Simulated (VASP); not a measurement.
# Sc (I4/mmm) in VASP: notebook

Sc is run at these levels: PBE, LDA, PBEsol, r2SCAN; tasks: single point.

All numbers are computed with VASP 6.6.1; they aren't measurements. Logs are shortened: lines on timing, memory, paths and dates and some standing lists are left out, and cuts for length are marked.

### Step 1. The cell of the first run

The structure is tetragonal, space group I4/mmm (No. 139). The conventional cell has a = 3.834 Å, b = 3.834 Å, c = 3.435 Å, α = 90.00°, β = 90.00°, γ = 90.00°. Sc (site symmetry 4/mmm) has 14 Sc at 3.21 to 3.83 Å within 4.2 Å.

### Step 2. Single point, PBE

Contents of INCAR:

```
PREC = Accurate
ENCUT = 520
EDIFF = 1E-6
ISMEAR = 0
SIGMA = 0.1
LREAL = F
LASPH = T
NELM = 60
ALGO = Normal
ISIF = 2
LWAVE = F
LCHARG = T
GGA = PE
LELF = T
LVHAR = T
NBANDS = 12
```

Contents of KPOINTS:

```
regular mesh
0
Gamma
  16 16 16
```

Contents of POSCAR:

```
Sc
1.0
   -1.9172054859      1.9172054859      1.7176030000
    1.9172054859     -1.9172054859      1.7176030000
    1.9172054859      1.9172054859     -1.7176030000
Sc
1
Direct
    0.0000000000      0.0000000000      0.0000000000
```

Potentials or basis: VASP PAW PBE potentials, release 64 (Sc_sv).

Launch:

```console
cat potpaw_PBE.64/Sc_sv/POTCAR > POTCAR
mpirun -np 1 vasp_std > vasp.out
```

OUTCAR:

```text
PREC = Accurate
   ENCUT = 520
   EDIFF = 1E-6
   ISMEAR = 0
   LREAL = F
   LASPH = T
   NELM = 60
   ISIF = 2
   GGA = PE

 ion  position               nearest neighbor table
   1  0.000  0.000  0.000-

  LATTYP: Found a body centered tetragonal cell.
 ALAT       =     3.8344109718
 C/A-ratio  =     0.8958888406

  Lattice vectors:

 A1 = (  -1.9172054859,   1.9172054859,   1.7176030000)
 A2 = (   1.9172054859,  -1.9172054859,   1.7176030000)
 A3 = (   1.9172054859,   1.9172054859,  -1.7176030000)

Analysis of symmetry for initial positions (statically):
=====================================================================
 Subroutine PRICEL returns:
 Original cell was already a primitive cell.

 Routine SETGRP: Setting up the symmetry group for a
 body centered tetragonal supercell.

 Subroutine GETGRP returns: Found 16 space group operations
 (whereof 16 operations were pure point group operations)
 out of a pool of 16 trial point group operations.

The static configuration has the point symmetry D_4h.

Analysis of symmetry for dynamics (positions and initial velocities):
=====================================================================
 Subroutine PRICEL returns:
 Original cell was already a primitive cell.

 Routine SETGRP: Setting up the symmetry group for a
 body centered tetragonal supercell.

 Subroutine GETGRP returns: Found 16 space group operations
 (whereof 16 operations were pure point group operations)
 out of a pool of 16 trial point group operations.

The dynamic configuration has the point symmetry D_4h.

 Subroutine INISYM returns: Found 16 space group operations
 (whereof 16 operations are pure point group operations),
 and found     1 'primitive' translations

----------------------------------------------------------------------------------------

                                     Primitive cell

  volume of cell :      25.2534

  direct lattice vectors                    reciprocal lattice vectors
    -1.917205486  1.917205486  1.717603000     0.000000000  0.260796249  0.291103357
     1.917205486 -1.917205486  1.717603000     0.260796249  0.000000000  0.291103357
     1.917205486  1.917205486 -1.717603000     0.260796249  0.260796249  0.000000000

  length of vectors
     3.209597142  3.209597142  3.209597142     0.390839927  0.390839927  0.368821593

  position of ions in fractional coordinates (direct lattice)
     0.000000000  0.000000000  0.000000000

  ion indices of the primitive-cell ions
   primitive index   ion index
[... 75 lines left out ...]
   EDIFFG = 0.1E-04   stopping-criterion for IOM
   NSW    =      0    number of steps for IOM
   IBRION =     -1    ionic relax: 0-MD 1-quasi-New 2-CG
   NFREE  =      0    steps in history (QN), initial steepest desc. (CG)
   ISIF   =      2    stress and relaxation
   ISYM   =      2    0-nonsym 1-usesym 2-fastsym
   POTIM  = 0.5000    time-step for ionic-motion
   TEBEG  =    0.0;   TEEND  =   0.0 temperature during run
   PSTRESS=    0.0 pullay stress
   NELECT =      11.0000    total number of electrons
   NUPDOWN=      -1.0000    fix difference up-down
   EMIN   =  10.00;   EMAX   =-10.00  energy-range for DOS
   EFERMI =   0.00;   METHOD = LEGACY
   ISMEAR =     0;   SIGMA  =   0.10  broadening in eV -4-tet -1-fermi 0-gaus
   EFERMI_NEDOS =   21; number of points for ismear=-14 and -15
   IALGO  =     38    algorithm
   IMIX   =      4    mixing-type and parameters
     AMIX     =   0.40;   BMIX     =  1.00
     AMIX_MAG =   1.60;   BMIX_MAG =  1.00
  volume/ion in A,a.u.               =      25.25       170.42
  Fermi-wavevector in a.u.,A,eV,Ry     =   1.240983  2.345117 20.953486  1.540038
  Thomas-Fermi vector in A             =   2.375400
   LORBIT       =      0    0 simple, 1 ext, 2 COOP (PROOUT), +10 PAW based schemes
   GGA     = PE    functional components
   LHFCALC =     F    Hartree Fock is set to
   AEXX    =    0.0000 exact exchange contribution
   IVDW    =     0    specifies the selected vdW correction
   LEPSILON=     F    determine dielectric tensor
   LRPA    =     F    only Hartree local field effects (RPA)
 non-spin polarized calculation
 Gauss-broadening in eV      SIGMA  =   0.10
  energy-cutoff  :      520.00
  volume of cell :       25.25
 maximum number of plane-waves:       706
   NGX = 11   NGY = 11   NGZ = 11

 number of electron      11.0000004 magnetization

 Free energy of the ion-electron system (eV)
  ---------------------------------------------------
  ext. energy  EPLUGINS =         0.00000000
  ---------------------------------------------------
  free energy    TOTEN  =        -6.14606303 eV

  energy without entropy =       -6.13282605  energy(sigma->0) =       -6.13944454

 E-fermi :   3.6465     XC(G=0):  -9.7842

 val. band max:        3.6453018071   @ k =  -0.2500   0.4375   0.1250
 cond. band min:       3.6477690730   @ k =   0.1875   0.1875   0.1875
 fundamental gap:      0.0024672659
 Fermi energy:         3.6464929717

 k-point     1 :       0.0000    0.0000    0.0000
  band No.  band energies     occupation
      1     -45.9936      2.00000
      2     -24.4241      2.00000
      3     -24.4241      2.00000
      4     -24.3961      2.00000
      5      -1.5377      2.00000
      6       4.6603      0.00000
      7       5.3487      0.00000
      8       5.3487      0.00000
      9       5.9856      0.00000
     10       6.7590      0.00000
     11      17.0437      0.00000
     12      17.0437      0.00000
[... 331 lines left out ...]
 k-point    24 :      -0.0625    0.0625    0.0000
  band No.  band energies     occupation
      1     -45.9916      2.00000
      2     -24.4383      2.00000
      3     -24.4236      2.00000
      4     -24.3997      2.00000
      5      -1.4426      2.00000
      6       4.6552      0.00000
      7       5.3124      0.00000
      8       5.4167      0.00000
      9       5.9300      0.00000
     10       6.7441      0.00000
     11      16.8235      0.00000
     12      17.0962      0.00000

 [... further k-points ...]
[... 5 lines left out ...]
  --------------------------------------------------------------------------------------
  -------------------------------------------------------------------------------------
  Total       -0.1755233     -0.1755233     -0.0139820      0.0000000     -0.0000000      0.0000000
  in kB      -11.1358973    -11.1358973     -0.8870762      0.0000000     -0.0000000      0.0000000
  external PRESSURE =      -7.7196236 kB  Pullay stress =       0.0000000 kB

 VOLUME and BASIS-vectors are now :
 -----------------------------------------------------------------------------
  energy-cutoff  :      520.00
  volume of cell :       25.25
      direct lattice vectors                 reciprocal lattice vectors
    -1.917205486  1.917205486  1.717603000     0.000000000  0.260796249  0.291103357
     1.917205486 -1.917205486  1.717603000     0.260796249  0.000000000  0.291103357
     1.917205486  1.917205486 -1.717603000     0.260796249  0.260796249  0.000000000

 POSITION                                       TOTAL-FORCE (eV/Angst)
 -----------------------------------------------------------------------------------
      0.00000      0.00000      0.00000         0.000000     -0.000000      0.000000
 -----------------------------------------------------------------------------------
    total drift:                                0.000000      0.000000      0.000000

  FREE ENERGIE OF THE ION-ELECTRON SYSTEM (eV)
  ---------------------------------------------------
  free  energy   TOTEN  =        -6.1460630312 eV

  energy  without entropy=       -6.1328260545  energy(sigma->0) =       -6.13944454
```

It took 39 s on 1 thread of Intel Xeon Platinum 8259CL at 2.50GHz (Skylake/Cascade Lake), shared host; peak memory 0.22 GiB.

What came out:

| Property | Result |
| --- | --- |
| Free energy | -6.1461 eV |
| Pressure | -0.8 GPa |
| Band gap on the k mesh | zero (an odd number of electrons rules out a gap without spin polarisation) |

### Step 3. Single point, LDA

Contents of INCAR:

```
SYSTEM = Sc
  ALGO = Normal
  EDIFF = 1E-6
  ENCUT = 520
  GGA = CA
  ISIF = 2
  ISMEAR = 0
  LASPH = .True.
  LCHARG = .False.
  LREAL = .False.
  LWAVE = .False.
  NBANDS = 12
  NELM = 100
  PREC = Accurate
  SIGMA = 0.1
```

Contents of KPOINTS:

```
k-points
0
Gamma
  16 16 16
  0 0 0
```

POSCAR is that of step 2.

Potentials or basis: VASP PAW LDA potentials, release 64 (Sc_sv).

Launch:

```console
cat potpaw_LDA.64/Sc_sv/POTCAR > POTCAR
mpirun -np 1 vasp_std > vasp.out
```

Wall time 34 s (1 thread of Intel Xeon Platinum 8259CL at 2.50GHz (Skylake/Cascade Lake), shared host); peak memory 0.21 GiB.

It converged, with:

```yaml
Free_energy: -6.5654 eV
Pressure: -5.4 GPa
Band_gap_on_the_k_mesh: zero (an odd number of electrons rules out a gap without spin polarisation)
```

Stress tensor (GPa, compression positive):
```
-5.48  0.00  0.00
 0.00 -5.48  0.00
 0.00  0.00 -5.14
```

Levels at points of the mesh, in eV from the Fermi level:
```tsv
k point	band 1	band 2	band 3	band 4	band 5	band 6	band 7	band 8	band 9	band 10
(0.00, 0.00, 0.00)	-49.01	-27.77	-27.77	-27.75	-5.13	0.95	1.64	1.64	2.32	3.10
(0.50, 0.00, 0.00)	-48.94	-28.14	-27.90	-27.78	-1.70	0.01	0.72	2.71	3.43	3.99
(0.50, 0.50, 0.00)	-48.95	-28.15	-27.85	-27.76	-1.84	0.16	0.80	2.21	2.84	3.95
(0.50, 0.50, 0.50)	-48.90	-28.06	-28.06	-27.96	-1.26	-1.05	3.69	3.69	3.83	5.25
```

Caveat: the cell stands under tension.

[end of part 1 of 2]
